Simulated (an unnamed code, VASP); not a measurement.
**Sn: VASP beside the unnamed code**

```
CELL_PARAMETERS angstrom
0.00000 3.27017 3.27017
3.27017 0.00000 3.27017
3.27017 3.27017 0.00000
ATOMIC_POSITIONS crystal
Sn 0.00000 0.00000 0.00000
Sn 0.25000 0.25000 0.25000
```

Alike in both runs: task single point; functional r2SCAN; k mesh 12 × 12 × 12; occupations gaussian, width 0.1 eV; no spin polarisation.

|  | VASP | unnamed code |
| --- | --- | --- |
| version | VASP 6.6.1 | unnamed code |
| potentials or method | VASP PAW PBE potentials, release 64 (Sn_d) | scalar-relativistic, plane waves, PAW |
| plane-wave cutoff (eV) | 520 | 500 |
| valence electrons in the cell | 28 | 28 |

|  | VASP | unnamed code | unnamed code less VASP |
| --- | --- | --- | --- |
| gap on the k mesh at the Fermi level (eV) | none | none | - |
| pressure (GPa) | 0.5 | 0.5 | +0.05 |

VASP's potentials were made for PBE, not for r2SCAN. A gap of «none» marks a metal or a gap that the smearing closes.

Cost of the runs:

- unnamed code: 13 s of wall time on 1 thread of an Intel Xeon Platinum 8488C (Sapphire Rapids), started by `dft run input.yaml --threads 1 --pin off --max-ram 2560MiB --backend cpu --events-out ev --progress --plain --runs-dir out`.

Each time is that of a single run on a shared host, so it is rough. A time includes anything else that the run computed. The unnamed code was a development build.
